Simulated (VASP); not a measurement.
# Fe (Im-3m) in VASP: notebook

Fe is run at these levels: LDA; tasks: relaxation of cell and atoms.

Program: VASP 6.6.1. These are calculated values, not measurements. Logs are shortened: lines on timing, memory, paths and dates and some standing lists are left out, and cuts for length are marked.

## 1. The cell of the first run

Symmetry: Im-3m, No. 229, cubic system. The conventional cell has a = 2.692 Å, b = 2.692 Å, c = 2.692 Å, α = 90.00°, β = 90.00°, γ = 90.00°. Fe (site symmetry m-3m) has 14 Fe at 2.33 to 2.69 Å within 3.1 Å.

## 2. Relaxation of cell and atoms, LDA, collinear spin, ferromagnetic start, target pressure 25 GPa, at which the enthalpy is minimised

The input, INCAR:

```
SYSTEM = Fe
PREC = Accurate ; ENCUT = 600
EDIFF = 1E-7 ; ISMEAR = 0
SIGMA = 0.1 ; LREAL = .FALSE.
LASPH = .TRUE. ; NELM = 200
ALGO = Normal ; ISIF = 3
LWAVE = .FALSE. ; LCHARG = .FALSE.
ISPIN = 2 ; MAGMOM = 2.05
LORBIT = 11 ; LMAXMIX = 4
IBRION = 2 ; NSW = 70
EDIFFG = -0.004 ; PSTRESS = 250.0
GGA_COMPAT = .FALSE. ; NELMIN = 4
```

The input, KPOINTS:

```
Automatic mesh
0
G
  22 22 22
  0 0 0
```

The input, POSCAR:

```
Fe
1.0
   -1.3460642147      1.3460642147      1.3460642147
    1.3460642147     -1.3460642147      1.3460642147
    1.3460642147      1.3460642147     -1.3460642147
Fe
1
Direct
    0.0000000000      0.0000000000      0.0000000000
```

Potentials or basis: VASP PAW LDA potentials, release 64 (Fe).

The run is started by

```console
> cat potpaw_LDA.64/Fe/POTCAR > POTCAR
> mpirun -np 1 vasp_std > vasp.out
```

OUTCAR:

```text
SYSTEM = Fe
   PREC = Accurate
   ENCUT = 600
   EDIFF = 1E-7
   ISMEAR = 0
   LREAL = .FALSE.
   LASPH = .TRUE.
   NELM = 200
   ISIF = 3
   ISPIN = 2
   LORBIT = 11
   IBRION = 2
   NSW = 70
   EDIFFG = -0.004
   PSTRESS = 250.0
   NELMIN = 4

 ion  position               nearest neighbor table
   1  0.000  0.000  0.000-

  LATTYP: Found a body centered cubic cell.
 ALAT       =     2.6921284294

  Lattice vectors:

 A1 = (  -1.3460642147,   1.3460642147,   1.3460642147)
 A2 = (   1.3460642147,  -1.3460642147,   1.3460642147)
 A3 = (   1.3460642147,   1.3460642147,  -1.3460642147)

Analysis of symmetry for initial positions (statically):
=====================================================================
 Subroutine PRICEL returns:
 Original cell was already a primitive cell.

 Routine SETGRP: Setting up the symmetry group for a
 body centered cubic supercell.

 Subroutine GETGRP returns: Found 48 space group operations
 (whereof 48 operations were pure point group operations)
 out of a pool of 48 trial point group operations.

The static configuration has the point symmetry O_h .

Analysis of symmetry for dynamics (positions and initial velocities):
=====================================================================
 Subroutine PRICEL returns:
 Original cell was already a primitive cell.

 Routine SETGRP: Setting up the symmetry group for a
 body centered cubic supercell.

 Subroutine GETGRP returns: Found 48 space group operations
 (whereof 48 operations were pure point group operations)
 out of a pool of 48 trial point group operations.

The dynamic configuration has the point symmetry O_h .

Analysis of structural, dynamic, and magnetic symmetry:
=====================================================================
 Subroutine PRICEL returns:
 Original cell was already a primitive cell.

 Routine SETGRP: Setting up the symmetry group for a
 body centered cubic supercell.

 Subroutine GETGRP returns: Found 48 space group operations
 (whereof 48 operations were pure point group operations)
 out of a pool of 48 trial point group operations.

The overall configuration has the point symmetry O_h .

 Subroutine INISYM returns: Found 48 space group operations
 (whereof 48 operations are pure point group operations),
 and found     1 'primitive' translations

----------------------------------------------------------------------------------------

                                     Primitive cell

  volume of cell :       9.7557

  direct lattice vectors                    reciprocal lattice vectors
    -1.346064215  1.346064215  1.346064215     0.000000000  0.371453304  0.371453304
     1.346064215 -1.346064215  1.346064215     0.371453304  0.000000000  0.371453304
     1.346064215  1.346064215 -1.346064215     0.371453304  0.371453304  0.000000000

  length of vectors
     2.331451610  2.331451610  2.331451610     0.525314300  0.525314300  0.525314300

  position of ions in fractional coordinates (direct lattice)
     0.000000000  0.000000000  0.000000000

  ion indices of the primitive-cell ions
   primitive index   ion index
                 1           1

----------------------------------------------------------------------------------------

 KPOINTS: Automatic mesh

Automatic generation of k-mesh.
 Grid dimensions read from file:
 generate k-points for:   22   22   22

 Generating k-lattice:

  Cartesian coordinates                     Fractional coordinates (reciprocal lattice)
     0.000000000  0.016884241  0.016884241     0.045454545  0.000000000  0.000000000
     0.016884241  0.000000000  0.016884241     0.000000000  0.045454545  0.000000000
     0.016884241  0.016884241  0.000000000     0.000000000  0.000000000  0.045454545

  Length of vectors
     0.023877923  0.023877923  0.023877923

  Shift w.r.t. Gamma in fractional coordinates (k-lattice)
     0.000000000  0.000000000  0.000000000

 Subroutine IBZKPT returns following result:
 ===========================================

 Found    328 irreducible k-points:

 Following reciprocal coordinates:
            Coordinates               Weight
  0.000000  0.000000  0.000000      1.000000
  0.045455  0.000000  0.000000     12.000000
  0.090909  0.000000  0.000000     12.000000
  0.136364  0.000000  0.000000     12.000000
  0.181818  0.000000  0.000000     12.000000
  0.227273  0.000000  0.000000     12.000000
[... 16 lines left out ...]
  0.090909  0.090909  0.000000     24.000000
  0.136364  0.090909  0.000000     48.000000
 [... further k-points ...]
   k-points           NKPTS =    328   k-points in BZ     NKDIM =    328   number of bands    NBANDS=      9
   number of dos      NEDOS =    301   number of ions     NIONS =      1
   total plane-waves  NPLWV =   8000
   dimension x,y,z NGX =    20 NGY =   20 NGZ =   20
   dimension x,y,z NGXF=    40 NGYF=   40 NGZF=   40
   ions per type =               1
   NGX,Y,Z   is equivalent  to a cutoff of  14.26, 14.26, 14.26 a.u.
   NGXF,Y,Z  is equivalent  to a cutoff of  28.52, 28.52, 28.52 a.u.
 SYSTEM =  Fe
   PREC   = accura    normal or accurate (medium, high low for compatibility)
   ISTART =      0    job   : 0-new  1-cont  2-samecut
   ICHARG =      2    charge: 1-file 2-atom 10-const
   ISPIN  =      2    spin polarized calculation?
   LNONCOLLINEAR =      F non collinear calculations
   LSORBIT =      F    spin-orbit coupling
   LASPH  =      T    aspherical Exc in radial PAW
   ENCUT  =  600.0 eV  44.10 Ry    6.64 a.u.   4.66  4.66  4.66*2*pi/ulx,y,z
   NELM   =    200;   NELMIN=  4; NELMDL= -5     # of ELM steps
   EDIFF  = 0.1E-06   stopping-criterion for ELM
   LREAL  =      F    real-space projection
   EDIFFG = -.4E-02   stopping-criterion for IOM
   NSW    =     70    number of steps for IOM
   IBRION =      2    ionic relax: 0-MD 1-quasi-New 2-CG
   NFREE  =      1    steps in history (QN), initial steepest desc. (CG)
   ISIF   =      3    stress and relaxation
   ISYM   =      2    0-nonsym 1-usesym 2-fastsym
   POTIM  = 0.5000    time-step for ionic-motion
   TEBEG  =    0.0;   TEEND  =   0.0 temperature during run
   PSTRESS=  250.0 pullay stress
   NELECT =       8.0000    total number of electrons
   NUPDOWN=      -1.0000    fix difference up-down
   EMIN   =  10.00;   EMAX   =-10.00  energy-range for DOS
   EFERMI =   0.00;   METHOD = LEGACY
   ISMEAR =     0;   SIGMA  =   0.10  broadening in eV -4-tet -1-fermi 0-gaus
   EFERMI_NEDOS =   21; number of points for ismear=-14 and -15
   IALGO  =     38    algorithm
   IMIX   =      4    mixing-type and parameters
     AMIX     =   0.40;   BMIX     =  1.00
     AMIX_MAG =   1.60;   BMIX_MAG =  1.00
  volume/ion in A,a.u.               =       9.76        65.83
  Fermi-wavevector in a.u.,A,eV,Ry     =   1.532330  2.895684 31.946971  2.348036
  Thomas-Fermi vector in A             =   2.639551
   LORBIT       =     11    0 simple, 1 ext, 2 COOP (PROOUT), +10 PAW based schemes
   GGA     = CA    functional components
   LHFCALC =     F    Hartree Fock is set to
   AEXX    =    0.0000 exact exchange contribution
   IVDW    =     0    specifies the selected vdW correction
   LEPSILON=     F    determine dielectric tensor
   LRPA    =     F    only Hartree local field effects (RPA)
 conjugate gradient relaxation of ions
 spin polarized calculation
 Gauss-broadening in eV      SIGMA  =   0.10
  energy-cutoff  :      600.00
  volume of cell :        9.76
 maximum number of plane-waves:       338
   NGX =  9   NGY =  9   NGZ =  9

--------------------------------------- Ionic step        1  -------------------------------------------

 number of electron       8.0000004 magnetization       1.8202792

 Free energy of the ion-electron system (eV)
  ---------------------------------------------------
  ext. energy  EPLUGINS =         0.00000000
  ---------------------------------------------------
  free energy    TOTEN  =        -9.19432595 eV

  energy without entropy =       -9.18878829  energy(sigma->0) =       -9.19155712

------------------------ aborting loop because EDIFF is reached ----------------------------------------

  FORCE on cell =-STRESS in cart. coord.  units (eV):
  Direction    XX          YY          ZZ          XY          YZ          ZX
  --------------------------------------------------------------------------------------
  -------------------------------------------------------------------------------------
  Total        1.0510967      1.0510967      1.0510967      0.0000000      0.0000000     -0.0000000
  in kB      172.6219199    172.6219199    172.6219199      0.0000000      0.0000000     -0.0000000
  external PRESSURE =     -77.3780801 kB  Pullay stress =     250.0000000 kB

 VOLUME and BASIS-vectors are now :
 -----------------------------------------------------------------------------
  energy-cutoff  :      600.00
  volume of cell :        9.76
      direct lattice vectors                 reciprocal lattice vectors
    -1.346064215  1.346064215  1.346064215     0.000000000  0.371453304  0.371453304
     1.346064215 -1.346064215  1.346064215     0.371453304  0.000000000  0.371453304
     1.346064215  1.346064215 -1.346064215     0.371453304  0.371453304  0.000000000
[... 81 lines left out ...]
  FREE ENERGIE OF THE ION-ELECTRON SYSTEM (eV)
  ---------------------------------------------------
  free  energy   TOTEN  =        -9.1659389549 eV

  energy  without entropy=       -9.1603148933  energy(sigma->0) =       -9.16312692

  enthalpy is  TOTEN    =        -7.6774762838 eV   P V=        1.4884626711

--------------------------------------- Ionic step        4  -------------------------------------------

 number of electron       8.0000003 magnetization       1.7626334

 Free energy of the ion-electron system (eV)
  ---------------------------------------------------
  ext. energy  EPLUGINS =         0.00000000
  ---------------------------------------------------
  free energy    TOTEN  =        -9.16526924 eV

  energy without entropy =       -9.15964412  energy(sigma->0) =       -9.16245668

 E-fermi :   7.7823     XC(G=0): -14.4335

 val. band max:        7.7807405649   @ k =  -0.2273   0.2273   0.1818
 cond. band min:       7.7825771682   @ k =  -0.3182   0.5000   0.1364
 fundamental gap:      0.0018366033
 Fermi energy:         7.7823435436

 spin component 1

 k-point     1 :       0.0000    0.0000    0.0000
  band No.  band energies     occupation
      1      -1.8531      1.00000
      2       5.0845      1.00000
      3       5.0845      1.00000
      4       5.0845      1.00000
      5       6.8537      1.00000
      6       6.8537      1.00000
      7      34.2950      0.00000
      8      34.2950      0.00000
      9      34.2950      0.00000

 k-point     2 :       0.0455    0.0000    0.0000
  band No.  band energies     occupation
      1      -1.7541      1.00000
      2       5.0524      1.00000
      3       5.0818      1.00000
      4       5.1451      1.00000
      5       6.8194      1.00000
      6       6.8562      1.00000
      7      33.7804      0.00000
      8      34.1988      0.00000
      9      34.2802      0.00000
[... 253 lines left out ...]
 k-point    24 :       0.1364    0.0909    0.0000
  band No.  band energies     occupation
      1      -0.1199      1.00000
      2       4.6402      1.00000
      3       4.7749      1.00000
      4       6.2351      1.00000
      5       6.4793      1.00000
      6       6.9739      1.00000
      7      28.6847      0.00000
      8      30.5253      0.00000
      9      34.9354      0.00000

 [... further k-points ...]

 spin component 2

 k-point     1 :       0.0000    0.0000    0.0000
  band No.  band energies     occupation
      1      -1.4876      1.00000
      2       6.4954      1.00000
      3       6.4954      1.00000
      4       6.4955      1.00000
      5       8.7955      0.00000
      6       8.7955      0.00000
      7      34.4803      0.00000
      8      34.4803      0.00000
      9      34.4803      0.00000

 k-point     2 :       0.0455    0.0000    0.0000
  band No.  band energies     occupation
      1      -1.3880      1.00000
      2       6.4598      1.00000
      3       6.4905      1.00000
      4       6.5591      1.00000
      5       8.7554      0.00000
      6       8.7982      0.00000
      7      34.0230      0.00000
      8      34.3996      0.00000
      9      34.4838      0.00000
[... 286 lines left out ...]
 POSITION                                       TOTAL-FORCE (eV/Angst)
 -----------------------------------------------------------------------------------
      1.33583      1.33583      1.33583         0.000000     -0.000000      0.000000
 -----------------------------------------------------------------------------------
    total drift:                                0.000000     -0.000000      0.000000

  FREE ENERGIE OF THE ION-ELECTRON SYSTEM (eV)
  ---------------------------------------------------
  free  energy   TOTEN  =        -9.1652692434 eV

  energy  without entropy=       -9.1596441241  energy(sigma->0) =       -9.16245668

  enthalpy is  TOTEN    =        -7.6774772224 eV   P V=        1.4877920210

 reached required accuracy - stopping structural energy minimisation

 total charge

# of ion       s       p       d       tot
------------------------------------------
    1        0.570   0.706   6.430   7.706

 magnetization (x)

# of ion       s       p       d       tot
------------------------------------------
    1       -0.008  -0.032   1.765   1.724
```

Wall time 83 s (1 thread of Oxide Virtual Turin-like, shared host); peak memory 0.15 GiB.

What came out:

```yaml
Free_energy: -9.1653 eV
Relaxed_volume: 9.53 Å³/atom
Relaxed_cell: a = 2.314 Å, b = 2.314 Å, c = 2.314 Å, α = 109.47°, β = 109.47°, γ = 109.47°
Space_group_after_relaxing_to_0.1_Å: Im-3m (No. 229)
Energy_change_on_relaxing_the_run_minimises_the_enthalpy: +29.1 meV/atom
Ionic_steps: 4
Pressure_after_relaxing: 25.0 GPa
Net_moment: 1.76 μB per cell
Site_moments: Fe +1.72 μB
Valence_electrons_inside_the_program's_atomic_spheres: Fe 7.71
```

Step by step:
| step | energy change (eV) | largest force (eV/Å) | pressure (GPa) | volume (Å³) |
| --- | --- | --- | --- | --- |
| 1 | 0.0000 | 0.0000 | 17.26 | 9.76 |
| 2 | 0.1196 | 0.0000 | 43.26 | 9.11 |
| 3 | 0.0284 | 0.0000 | 24.89 | 9.54 |
| 4 | 0.0291 | 0.0000 | 25.04 | 9.53 |

Final structure:
```
Fe
1.0
    -1.33583    1.33583    1.33583
     1.33583   -1.33583    1.33583
     1.33583    1.33583   -1.33583
Fe
1
Direct
  0.00000 0.00000 0.00000
```

Levels at points of the mesh, in eV from the Fermi level:
Spin up:
```
           k point  band 3  band 4  band 5  band 6  band 7  band 8
(0.00, 0.00, 0.00)   -2.70   -2.70   -0.93   -0.93   26.51   26.51
(0.50, 0.00, 0.00)   -0.87   -0.65    0.36    0.87    9.07   19.67
(0.50, 0.50, 0.50)    0.50    0.50    0.50   11.09   11.09   11.09
```
Spin down:
```csv
k point,band 1,band 2,band 3,band 4,band 5,band 6
"(0.00, 0.00, 0.00)",-9.27,-1.29,-1.29,-1.29,1.01,1.01
"(0.50, 0.00, 0.00)",-5.01,-2.88,0.74,0.94,1.35,2.52
"(0.50, 0.50, 0.50)",-4.68,-4.68,2.13,2.13,2.13,11.52
```

Caveat: the cell is relaxed towards a set pressure, so the run minimises the enthalpy, not the energy.

(Continued in part 2 of 2.)
